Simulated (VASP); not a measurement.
# K26AgCl27 (a cell with a defect) in VASP: single point with PBE

Aim: the single point of K26AgCl27 (a cell with a defect) with PBE.

Program: VASP 6.6.1. These are calculated values, not measurements. Logs are shortened: lines on timing, memory, paths and dates and some standing lists are left out, and cuts for length are marked.

## 1. The cell of the first run

The cell holds a defect, 54 atoms: a = 13.349 Å, b = 13.349 Å, c = 13.349 Å, α = 60.00°, β = 60.00°, γ = 60.00°.

## 2. Single point, PBE

Input file INCAR:

```
PREC = Accurate
ENCUT = 520
EDIFF = 1E-6
ISMEAR = -1
SIGMA = 0.01
LREAL = Auto
LASPH = True
NELM = 100
ALGO = Normal
ISIF = 2
LWAVE = False
LCHARG = True
GGA = PE
LELF = True
LVHAR = True
NBANDS = 250
LUSENCCL = False
```

Input file KPOINTS:

```
Automatic mesh
0
Gamma
  2 2 2
```

Input file POSCAR:

```
K26AgCl27
1.0
    0.0000000000      9.4394100000      9.4394100000
    9.4394100000      0.0000000000      9.4394100000
    9.4394100000      9.4394100000      0.0000000000
Ag K Cl
1 26 27
Direct
    0.0000000000      0.0000000000      0.0000000000
    0.0000000000      0.0000000000      0.3305748353
    0.0000000000      0.0000000000      0.6694251647
    0.0000000000      0.3305748353      0.0000000000
    0.0003420008      0.3332193331      0.3332193331
    0.0000000000      0.3305748353      0.6694251647
    0.0000000000      0.6694251647      0.0000000000
    0.0000000000      0.6694251647      0.3305748353
   -0.0003420008      0.6667806669      0.6667806669
    0.3305748353      0.0000000000      0.0000000000
    0.3332193331      0.0003420008      0.3332193331
    0.3305748353      0.0000000000      0.6694251647
    0.3332193331      0.3332193331      0.0003420008
    0.3332193331      0.3332193331      0.3332193331
    0.3312939756      0.3312939756      0.6687060244
    0.3305748353      0.6694251647      0.0000000000
    0.3312939756      0.6687060244      0.3312939756
    0.3312939756      0.6687060244      0.6687060244
    0.6694251647      0.0000000000      0.0000000000
    0.6694251647      0.0000000000      0.3305748353
    0.6667806669     -0.0003420008      0.6667806669
    0.6694251647      0.3305748353      0.0000000000
    0.6687060244      0.3312939756      0.3312939756
    0.6687060244      0.3312939756      0.6687060244
    0.6667806669      0.6667806669     -0.0003420008
    0.6687060244      0.6687060244      0.3312939756
    0.6667806669      0.6667806669      0.6667806669
    0.1667566530      0.1667566530      0.1667566530
    0.1667566530      0.1667566530      0.4997300411
    0.1562313841      0.1562313841      0.8437686159
    0.1667566530      0.4997300411      0.1667566530
    0.1663502344      0.5000000000      0.5000000000
    0.1663502344      0.5000000000      0.8336497656
    0.1562313841      0.8437686159      0.1562313841
    0.1663502344      0.8336497656      0.5000000000
    0.1562313841      0.8437686159      0.8437686159
    0.4997300411      0.1667566530      0.1667566530
    0.5000000000      0.1663502344      0.5000000000
    0.5000000000      0.1663502344      0.8336497656
    0.5000000000      0.5000000000      0.1663502344
    0.5000000000      0.5000000000      0.5000000000
    0.5000000000      0.5000000000      0.8336497656
    0.5000000000      0.8336497656      0.1663502344
    0.5000000000      0.8336497656      0.5000000000
    0.5002699589      0.8332433470      0.8332433470
    0.8437686159      0.1562313841      0.1562313841
    0.8336497656      0.1663502344      0.5000000000
    0.8437686159      0.1562313841      0.8437686159
    0.8336497656      0.5000000000      0.1663502344
    0.8336497656      0.5000000000      0.5000000000
    0.8332433470      0.5002699589      0.8332433470
    0.8437686159      0.8437686159      0.1562313841
    0.8332433470      0.8332433470      0.5002699589
    0.8332433470      0.8332433470      0.8332433470
```

Potentials or basis: VASP PAW PBE potentials, release 64 (Ag, K_sv, Cl).

Run with:

```sh
cat potpaw_PBE.64/Ag/POTCAR potpaw_PBE.64/K_sv/POTCAR potpaw_PBE.64/Cl/POTCAR > POTCAR
mpirun -np 1 vasp_std > vasp.out
```

OUTCAR:

```text
PREC = Accurate
   ENCUT = 520
   EDIFF = 1E-6
   ISMEAR = -1
   LREAL = Auto
   LASPH = True
   NELM = 100
   ISIF = 2
   GGA = PE

 ion  position               nearest neighbor table
   1  0.000  0.000  0.000-  30 2.95  34 2.95  36 2.95  46 2.95  48 2.95  52 2.95
   2  0.000  0.000  0.331-  34 3.13  46 3.13  53 3.15  28 3.15  47 3.17  35 3.17
   3  0.000  0.000  0.669-  36 3.13  48 3.13  29 3.15  54 3.15  35 3.17  47 3.17
   4  0.000  0.331  0.000-  30 3.13  46 3.13  51 3.15  28 3.15  49 3.17  33 3.17
   5  0.000  0.333  0.333-  28 3.14  29 3.14  31 3.14  50 3.15  49 3.15  47 3.15
   6  0.000  0.331  0.669-  30 3.13  48 3.13  29 3.15  51 3.15  50 3.17  32 3.17
   7  0.000  0.669  0.000-  36 3.13  52 3.13  31 3.15  54 3.15  33 3.17  49 3.17
   8  0.000  0.669  0.331-  34 3.13  52 3.13  31 3.15  53 3.15  32 3.17  50 3.17
   9  1.000  0.667  0.667-  54 3.14  53 3.14  51 3.14  32 3.15  35 3.15  33 3.15
  10  0.331  0.000  0.000-  30 3.13  34 3.13  45 3.15  28 3.15  43 3.17  39 3.17
  11  0.333  0.000  0.333-  28 3.14  29 3.14  37 3.14  44 3.15  43 3.15  35 3.15
  12  0.331  0.000  0.669-  30 3.13  36 3.13  29 3.15  45 3.15  44 3.17  38 3.17
  13  0.333  0.333  0.000-  28 3.14  31 3.14  37 3.14  42 3.15  39 3.15  33 3.15
  14  0.333  0.333  0.333-  29 3.14  31 3.14  37 3.14  32 3.15  38 3.15  40 3.15
  15  0.331  0.331  0.669-  32 3.15  33 3.15  38 3.15  39 3.15  41 3.18
  16  0.331  0.669  0.000-  34 3.13  36 3.13  31 3.15  45 3.15  42 3.17  40 3.17
  17  0.331  0.669  0.331-  32 3.15  35 3.15  40 3.15  43 3.15  41 3.18
[... 23 lines left out ...]
  41  0.500  0.500  0.500-  15 3.18  17 3.18  18 3.18  23 3.18  24 3.18  26 3.18
  42  0.500  0.500  0.834-  13 3.15  27 3.15  24 3.15  18 3.15  16 3.17  22 3.17
  43  0.500  0.834  0.166-  11 3.15  25 3.15  17 3.15  26 3.15  10 3.17  19 3.17
  44  0.500  0.834  0.500-  11 3.15  27 3.15  26 3.15  18 3.15  12 3.17  20 3.17
  45  0.500  0.833  0.833-  27 3.14  25 3.14  21 3.14  16 3.15  12 3.15  10 3.15
  46  0.844  0.156  0.156-   1 2.95   2 3.13   4 3.13  20 3.13  22 3.13
  47  0.834  0.166  0.500-   5 3.15  21 3.15  23 3.15  24 3.15   2 3.17   3 3.17
  48  0.844  0.156  0.844-   1 2.95   3 3.13   6 3.13  19 3.13  22 3.13
  49  0.834  0.500  0.166-   5 3.15  25 3.15  23 3.15  26 3.15   7 3.17   4 3.17
  50  0.834  0.500  0.500-   5 3.15  27 3.15  26 3.15  24 3.15   8 3.17   6 3.17
  51  0.833  0.500  0.833-  27 3.14  25 3.14   9 3.14   6 3.15  22 3.15   4 3.15
  52  0.844  0.844  0.156-   1 2.95   7 3.13   8 3.13  19 3.13  20 3.13
  53  0.833  0.833  0.500-  27 3.14  21 3.14   9 3.14   8 3.15  20 3.15   2 3.15
  54  0.833  0.833  0.833-   9 3.14  21 3.14  25 3.14   3 3.15   7 3.15  19 3.15

  LATTYP: Found a face centered cubic cell.
 ALAT       =    18.8788200000

  Lattice vectors:

 A1 = (   0.0000000000,   9.4394100000,   9.4394100000)
 A2 = (   9.4394100000,   0.0000000000,   9.4394100000)
 A3 = (   9.4394100000,   9.4394100000,   0.0000000000)

Analysis of symmetry for initial positions (statically):
=====================================================================
 Subroutine PRICEL returns:
 Original cell was already a primitive cell.

 Routine SETGRP: Setting up the symmetry group for a
 face centered cubic supercell.

 Subroutine GETGRP returns: Found 48 space group operations
 (whereof 48 operations were pure point group operations)
 out of a pool of 48 trial point group operations.

The static configuration has the point symmetry O_h .

Analysis of symmetry for dynamics (positions and initial velocities):
=====================================================================
 Subroutine PRICEL returns:
 Original cell was already a primitive cell.

 Routine SETGRP: Setting up the symmetry group for a
 face centered cubic supercell.

 Subroutine GETGRP returns: Found 48 space group operations
 (whereof 48 operations were pure point group operations)
 out of a pool of 48 trial point group operations.

The dynamic configuration has the point symmetry O_h .

 Subroutine INISYM returns: Found 48 space group operations
 (whereof 48 operations are pure point group operations),
 and found     1 'primitive' translations

----------------------------------------------------------------------------------------

                                     Primitive cell

  volume of cell :    1682.1493

  direct lattice vectors                    reciprocal lattice vectors
     0.000000000  9.439410000  9.439410000    -0.052969412  0.052969412  0.052969412
     9.439410000  0.000000000  9.439410000     0.052969412 -0.052969412  0.052969412
     9.439410000  9.439410000  0.000000000     0.052969412  0.052969412 -0.052969412

[... 123 lines left out ...]

 Generating k-lattice:

  Cartesian coordinates                     Fractional coordinates (reciprocal lattice)
    -0.026484706  0.026484706  0.026484706     0.500000000  0.000000000  0.000000000
     0.026484706 -0.026484706  0.026484706     0.000000000  0.500000000  0.000000000
     0.026484706  0.026484706 -0.026484706     0.000000000  0.000000000  0.500000000

  Length of vectors
     0.045872857  0.045872857  0.045872857

  Shift w.r.t. Gamma in fractional coordinates (k-lattice)
     0.000000000  0.000000000  0.000000000

 Subroutine IBZKPT returns following result:
 ===========================================

 Found      3 irreducible k-points:

 Following reciprocal coordinates:
            Coordinates               Weight
  0.000000  0.000000  0.000000      1.000000
  0.500000  0.000000  0.000000      4.000000
  0.500000  0.500000  0.000000      3.000000
   k-points           NKPTS =      3   k-points in BZ     NKDIM =      3   number of bands    NBANDS=    250
   number of dos      NEDOS =    301   number of ions     NIONS =     54
   total plane-waves  NPLWV = ******
   dimension x,y,z NGX =   100 NGY =  100 NGZ =  100
   dimension x,y,z NGXF=   200 NGYF=  200 NGZF=  200
   ions per type =               1  26  27
   NGX,Y,Z   is equivalent  to a cutoff of  12.45, 12.45, 12.45 a.u.
   NGXF,Y,Z  is equivalent  to a cutoff of  24.91, 24.91, 24.91 a.u.
 SYSTEM =  unknown system
   PREC   = accura    normal or accurate (medium, high low for compatibility)
   ISTART =      0    job   : 0-new  1-cont  2-samecut
   ICHARG =      2    charge: 1-file 2-atom 10-const
   ISPIN  =      1    spin polarized calculation?
   LNONCOLLINEAR =      F non collinear calculations
   LSORBIT =      F    spin-orbit coupling
   LASPH  =      T    aspherical Exc in radial PAW
   ENCUT  =  520.0 eV  38.22 Ry    6.18 a.u.  24.82 24.82 24.82*2*pi/ulx,y,z
   NELM   =    100;   NELMIN=  2; NELMDL= -5     # of ELM steps
   EDIFF  = 0.1E-05   stopping-criterion for ELM
   LREAL  =      T    real-space projection
   EDIFFG = 0.1E-04   stopping-criterion for IOM
   NSW    =      0    number of steps for IOM
   IBRION =     -1    ionic relax: 0-MD 1-quasi-New 2-CG
   NFREE  =      0    steps in history (QN), initial steepest desc. (CG)
   ISIF   =      2    stress and relaxation
   ISYM   =      2    0-nonsym 1-usesym 2-fastsym
   POTIM  = 0.5000    time-step for ionic-motion
   TEBEG  =    0.0;   TEEND  =   0.0 temperature during run
   PSTRESS=    0.0 pullay stress
   NELECT =     434.0000    total number of electrons
   NUPDOWN=      -1.0000    fix difference up-down
   EMIN   =  10.00;   EMAX   =-10.00  energy-range for DOS
   EFERMI =   0.00;   METHOD = LEGACY
   ISMEAR =    -1;   SIGMA  =   0.01  broadening in eV -4-tet -1-fermi 0-gaus
   EFERMI_NEDOS =   21; number of points for ismear=-14 and -15
   IALGO  =     38    algorithm
   IMIX   =      4    mixing-type and parameters
     AMIX     =   0.40;   BMIX     =  1.00
     AMIX_MAG =   1.60;   BMIX_MAG =  1.00
  volume/ion in A,a.u.               =      31.15       210.22
  Fermi-wavevector in a.u.,A,eV,Ry     =   1.042197  1.969467 14.778307  1.086175
  Thomas-Fermi vector in A             =   2.176852
   LORBIT       =      0    0 simple, 1 ext, 2 COOP (PROOUT), +10 PAW based schemes
   GGA     = PE    functional components
   LHFCALC =     F    Hartree Fock is set to
   AEXX    =    0.0000 exact exchange contribution
   IVDW    =     0    specifies the selected vdW correction
   LEPSILON=     F    determine dielectric tensor
   LRPA    =     F    only Hartree local field effects (RPA)
 non-spin polarized calculation
  energy-cutoff  :      520.00
  volume of cell :     1682.15
 maximum number of plane-waves:     45284
 NGX is ok and might be reduce to   100

 number of electron     434.0000002 magnetization

 Free energy of the ion-electron system (eV)
  ---------------------------------------------------
  ext. energy  EPLUGINS =         0.00000000
  ---------------------------------------------------
  free energy    TOTEN  =      -182.10254762 eV

  energy without entropy =     -182.10254762  energy(sigma->0) =     -182.10254762

 E-fermi :  -0.5569     XC(G=0):  -7.5571

 val. band max:       -0.8813019234   @ k =   0.5000   0.5000   0.0000
 cond. band min:       2.9354605288   @ k =   0.0000   0.0000   0.0000
 fundamental gap:      3.8167624522
 Fermi energy:        -0.5569234672

 k-point     1 :       0.0000    0.0000    0.0000
  band No.  band energies     occupation
      1     -29.1264      2.00000
      2     -29.1234      2.00000
      3     -29.1234      2.00000
      4     -29.1234      2.00000
      5     -29.1220      2.00000
      6     -29.1220      2.00000
[... 685 lines left out ...]
    228       5.4808      0.00000
    229       5.4808      0.00000
 [bands above 229 left out]

------------------------ aborting loop because EDIFF is reached ----------------------------------------

  FORCE on cell =-STRESS in cart. coord.  units (eV):
  Direction    XX          YY          ZZ          XY          YZ          ZX
  --------------------------------------------------------------------------------------
  -------------------------------------------------------------------------------------
  Total        5.0653624      5.0653624      5.0653624     -0.0000000     -0.0000000     -0.0000000
  in kB        4.8245472      4.8245472      4.8245472     -0.0000000     -0.0000000     -0.0000000
  external PRESSURE =       4.8245472 kB  Pullay stress =       0.0000000 kB

 VOLUME and BASIS-vectors are now :
 -----------------------------------------------------------------------------
  energy-cutoff  :      520.00
  volume of cell :     1682.15
      direct lattice vectors                 reciprocal lattice vectors
     0.000000000  9.439410000  9.439410000    -0.052969412  0.052969412  0.052969412
     9.439410000  0.000000000  9.439410000     0.052969412 -0.052969412  0.052969412
     9.439410000  9.439410000  0.000000000     0.052969412  0.052969412 -0.052969412

 POSITION                                       TOTAL-FORCE (eV/Angst)
 -----------------------------------------------------------------------------------
      0.00000      0.00000      0.00000         0.000000      0.000000     -0.000000
      3.12043      3.12043      0.00000        -0.007565     -0.007565     -0.000000
      6.31898      6.31898      0.00000         0.007565      0.007565     -0.000000
      3.12043      0.00000      3.12043        -0.007565      0.000000     -0.007565
      6.29079      3.14862      3.14862        -0.003533      0.003533      0.003533
      9.43941      6.31898      3.12043         0.000000      0.007565     -0.007565
[... 46 lines left out ...]
     12.58758     12.58758     15.73065         0.001161      0.001161     -0.001161
     15.73065     15.73065     15.73065        -0.001161     -0.001161     -0.001161
 -----------------------------------------------------------------------------------
    total drift:                                0.000000      0.000000     -0.000000

  FREE ENERGIE OF THE ION-ELECTRON SYSTEM (eV)
  ---------------------------------------------------
  free  energy   TOTEN  =      -182.1025476184 eV

  energy  without entropy=     -182.1025476184  energy(sigma->0) =     -182.10254762
```

It took 4.5 min on 1 × NVIDIA H100 80GB with 1 thread of Intel Xeon Platinum 8481C at 2.70GHz (Sapphire Rapids), shared host; peak memory 2.5 GiB.

What came out:

```yaml
Free_energy: -182.1025 eV
Pressure: 0.5 GPa
Largest_force: 0.011 eV/Å
Band_gap_on_the_k_mesh: 3.82 eV
```

Forces on the atoms (eV/Å):
```
Ag   0.000  0.000  0.000
K   -0.008 -0.008  0.000
K    0.008  0.008  0.000
K   -0.008  0.000 -0.008
K   -0.004  0.004  0.004
K    0.000  0.008 -0.008
K    0.008  0.000  0.008
K    0.000 -0.008  0.008
K    0.004 -0.004 -0.004
K    0.000 -0.008 -0.008
K    0.004 -0.004  0.004
K    0.008  0.000 -0.008
K    0.004  0.004 -0.004
K   -0.004 -0.004 -0.004
K    0.000  0.000  0.010
K    0.008 -0.008  0.000
K    0.000  0.010  0.000
K   -0.010  0.000  0.000
K    0.000  0.008  0.008
K   -0.008  0.000  0.008
K   -0.004  0.004 -0.004
K   -0.008  0.008  0.000
K    0.010  0.000  0.000
K    0.000 -0.010  0.000
K   -0.004 -0.004  0.004
K    0.000  0.000 -0.010
K    0.004  0.004  0.004
Cl   0.001  0.001  0.001
Cl  -0.001 -0.001  0.001
Cl   0.000  0.000  0.007
Cl  -0.001  0.001 -0.001
Cl   0.000  0.003  0.003
Cl  -0.003  0.000  0.003
Cl   0.000  0.007  0.000
Cl  -0.003  0.003  0.000
Cl  -0.007  0.000  0.000
Cl   0.001 -0.001 -0.001
Cl   0.003  0.000  0.003
Cl   0.000 -0.003  0.003
Cl   0.003  0.003  0.000
Cl   0.000  0.000  0.000
Cl  -0.003 -0.003  0.000
Cl   0.000  0.003 -0.003
Cl  -0.003  0.000 -0.003
Cl  -0.001  0.001  0.001
Cl   0.007  0.000  0.000
Cl   0.003 -0.003  0.000
Cl   0.000 -0.007  0.000
Cl   0.003  0.000 -0.003
Cl   0.000 -0.003 -0.003
Cl   0.001 -0.001  0.001
Cl   0.000  0.000 -0.007
Cl   0.001  0.001 -0.001
Cl  -0.001 -0.001 -0.001
```
